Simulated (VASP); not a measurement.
# CoSi2 in VASP: single point with PBE

Aim: the single point of CoSi2 with PBE.

Everything below comes from runs of VASP 6.6.1. Logs are shortened: lines on timing, memory, paths and dates and some standing lists are left out, and cuts for length are marked.

**1. The cell of the first run**

The cell holds a slab with vacuum, 3 atoms: a = 3.617 Å, b = 3.617 Å, c = 19.820 Å, α = 90.00°, β = 90.00°, γ = 120.00°.

**2. Single point, PBE**

The input, INCAR:

```
PREC = Accurate ; ENCUT = 520
EDIFF = 1E-6 ; ISMEAR = 1
SIGMA = 0.1 ; LREAL = False
LASPH = True ; NELM = 120
ALGO = Normal ; ISIF = 2
LWAVE = False ; LCHARG = False
LDIPOL = True ; IDIPOL = 3
DIPOL = 0.5 0.5 0.655 ; GGA = PE
NBANDS = 16 ; GGA_COMPAT = False
NELMDL = -8
```

The input, KPOINTS:

```
regular mesh
0
Gamma
  12 12 1
```

The input, POSCAR:

```
CoSi2
1.0
    3.6174700551      0.0000000000      0.0000000000
   -1.8087350275      3.1328209651      0.0000000000
    0.0000000000      0.0000000000     19.8199016770
Si Co
2 1
Direct
    0.0000000000      0.0000000000      0.6156137298
    0.3333333333      0.6666666667      0.6930060779
    0.6666666667      0.3333333333      0.6554716260
```

Potentials or basis: VASP PAW PBE potentials, release 64 (Si, Co).

On the command line:

```console
> cat potpaw_PBE.64/Si/POTCAR potpaw_PBE.64/Co/POTCAR > POTCAR
> mpirun -np 1 vasp_std > vasp.out
```

OUTCAR:

```text
PREC = Accurate
   ENCUT = 520
   EDIFF = 1E-6
   ISMEAR = 1
   LREAL = False
   LASPH = True
   NELM = 120
   ISIF = 2
   GGA = PE
   NELMDL = -8

 ion  position               nearest neighbor table
   1  0.000  0.000  0.616-   3 2.23   3 2.23   3 2.23   2 2.59   2 2.59   2 2.59
   2  0.333  0.667  0.693-   3 2.22   3 2.22   3 2.22   1 2.59   1 2.59   1 2.59
   3  0.667  0.333  0.655-   2 2.22   2 2.22   2 2.22   1 2.23   1 2.23   1 2.23

  LATTYP: Found a hexagonal cell.
 ALAT       =     3.6174700551
 C/A-ratio  =     5.4789400811

  Lattice vectors:

 A1 = (   3.6174700551,   0.0000000000,   0.0000000000)
 A2 = (  -1.8087350275,   3.1328209651,   0.0000000000)
 A3 = (   0.0000000000,   0.0000000000,  19.8199016770)

Analysis of symmetry for initial positions (statically):
=====================================================================
 Subroutine PRICEL returns:
 Original cell was already a primitive cell.

 Routine SETGRP: Setting up the symmetry group for a
 hexagonal supercell.

 Subroutine GETGRP returns: Found  6 space group operations
 (whereof  6 operations were pure point group operations)
 out of a pool of 24 trial point group operations.

The static configuration has the point symmetry C_3v.

Analysis of symmetry for dynamics (positions and initial velocities):
=====================================================================
 Subroutine PRICEL returns:
 Original cell was already a primitive cell.

 Routine SETGRP: Setting up the symmetry group for a
 hexagonal supercell.

 Subroutine GETGRP returns: Found  6 space group operations
 (whereof  6 operations were pure point group operations)
 out of a pool of 24 trial point group operations.

The dynamic configuration has the point symmetry C_3v.

 Subroutine INISYM returns: Found  6 space group operations
 (whereof  6 operations are pure point group operations),
 and found     1 'primitive' translations

----------------------------------------------------------------------------------------

                                     Primitive cell

  volume of cell :     224.6167

  direct lattice vectors                    reciprocal lattice vectors
     3.617470055  0.000000000  0.000000000     0.276436290  0.159600566  0.000000000
    -1.808735028  3.132820965  0.000000000     0.000000000  0.319201133  0.000000000
     0.000000000  0.000000000 19.819901677     0.000000000  0.000000000  0.050454337

  length of vectors
     3.617470055  3.617470055 19.819901677     0.319201133  0.319201133  0.050454337

  position of ions in fractional coordinates (direct lattice)
[... 85 lines left out ...]
   PSTRESS=    0.0 pullay stress
   NELECT =      17.0000    total number of electrons
   NUPDOWN=      -1.0000    fix difference up-down
   EMIN   =  10.00;   EMAX   =-10.00  energy-range for DOS
   EFERMI =   0.00;   METHOD = LEGACY
   ISMEAR =     1;   SIGMA  =   0.10  broadening in eV -4-tet -1-fermi 0-gaus
   EFERMI_NEDOS =   21; number of points for ismear=-14 and -15
   IALGO  =     38    algorithm
   IMIX   =      4    mixing-type and parameters
     AMIX     =   0.40;   BMIX     =  1.00
     AMIX_MAG =   1.60;   BMIX_MAG =  1.00
  volume/ion in A,a.u.               =      74.87       505.26
  Fermi-wavevector in a.u.,A,eV,Ry     =   0.692485  1.308607  6.524479  0.479536
  Thomas-Fermi vector in A             =   1.774431
   LORBIT       =      0    0 simple, 1 ext, 2 COOP (PROOUT), +10 PAW based schemes
   GGA     = PE    functional components
   LHFCALC =     F    Hartree Fock is set to
   AEXX    =    0.0000 exact exchange contribution
   IVDW    =     0    specifies the selected vdW correction
   LEPSILON=     F    determine dielectric tensor
   LRPA    =     F    only Hartree local field effects (RPA)
 non-spin polarized calculation
 Methfessel and Paxton  Order N= 1 SIGMA  =   0.10
  energy-cutoff  :      520.00
  volume of cell :      224.62
 maximum number of plane-waves:      6086
 NGX is ok and might be reduce to    28
   NGX = 13   NGY = 13   NGZ = 73

 dipolmoment           0.000000      0.000000     -0.000000 electrons x Angstroem

 number of electron      17.0000006 magnetization

 dipolmoment           0.000000      0.000000      0.005254 electrons x Angstroem

 Free energy of the ion-electron system (eV)
  ---------------------------------------------------
  ext. energy  EPLUGINS =         0.00000000
  ---------------------------------------------------
  free energy    TOTEN  =       -16.97618203 eV

  energy without entropy =      -16.97609109  energy(sigma->0) =      -16.97615171

 E-fermi :  -1.9392     XC(G=0):  -2.8879

 val. band max:       -2.0380992642   @ k =   0.3333   0.2500   0.0000
 cond. band min:      -1.9052038174   @ k =   0.2500   0.0833   0.0000
 fundamental gap:      0.1328954468
 Fermi energy:        -1.9392218918

 k-point     1 :       0.0000    0.0000    0.0000
  band No.  band energies     occupation
      1     -13.4845      2.00000
      2      -7.5447      2.00000
      3      -5.7430      2.00000
      4      -5.7430      2.00000
      5      -4.4746      2.00000
      6      -3.5356      2.00000
[... 338 lines left out ...]
      3      -6.7646      2.00000
      4      -5.1963      2.00000
      5      -5.1479      2.00000
      6      -3.5544      2.00000
[... 8 lines left out ...]
     15       6.8954      0.00000
     16       6.9094      0.00000

------------------------ aborting loop because EDIFF is reached ----------------------------------------

 vacuum level on the upper side and lower side of the slab       (xc-potential included)        -0.073        -0.156

  FORCE on cell =-STRESS in cart. coord.  units (eV):
  Direction    XX          YY          ZZ          XY          YZ          ZX
  --------------------------------------------------------------------------------------
  -------------------------------------------------------------------------------------
  Total        2.5854523      2.5854523     -0.5914381      0.0000000     -0.0000000     -0.0000000
  in kB       18.4418760     18.4418760     -4.2186925      0.0000000     -0.0000000     -0.0000000
  external PRESSURE =      10.8883532 kB  Pullay stress =       0.0000000 kB

 VOLUME and BASIS-vectors are now :
 -----------------------------------------------------------------------------
  energy-cutoff  :      520.00
  volume of cell :      224.62
      direct lattice vectors                 reciprocal lattice vectors
     3.617470055  0.000000000  0.000000000     0.276436290  0.159600566  0.000000000
    -1.808735028  3.132820965  0.000000000     0.000000000  0.319201133  0.000000000
     0.000000000  0.000000000 19.819901677     0.000000000  0.000000000  0.050454337

 POSITION                                       TOTAL-FORCE (eV/Angst)
 -----------------------------------------------------------------------------------
      0.00000      0.00000     12.20140        -0.000000      0.000000      0.501412
     -0.00000      2.08855     13.73531         0.000000      0.000000     -0.254541
      1.80874      1.04427     12.99138         0.000000     -0.000000     -0.246870
 -----------------------------------------------------------------------------------
    total drift:                               -0.000000      0.000000     -0.000527

  FREE ENERGIE OF THE ION-ELECTRON SYSTEM (eV)
  ---------------------------------------------------
  free  energy   TOTEN  =       -16.9761820271 eV

  energy  without entropy=      -16.9760910866  energy(sigma->0) =      -16.97615171

 vacuum level on the upper side and lower side of the slab         2.436         2.350
```

It took 2.2 min on 1 thread of Intel Xeon 8481C, shared host; peak memory 0.33 GiB.

What came out:

| Item | Value |
| --- | --- |
| Free energy | -16.9762 eV |
| Largest force | 0.501 eV/Å |
| Band gap on the k mesh | zero (an odd number of electrons rules out a gap without spin polarisation) |

Forces in eV/Å, atoms in the order of the input:
```
Si   0.000  0.000  0.501
Si   0.000  0.000 -0.255
Co   0.000  0.000 -0.247
```

Caveat: an odd number of electrons without spin polarisation forces a metal; a magnetic or distorted state may lie lower. Spin polarisation is off, so any magnetic state and its effect on volume and gap are missing.

The gap in the log of VASP goes by the Fermi energy; the results here count the filled bands.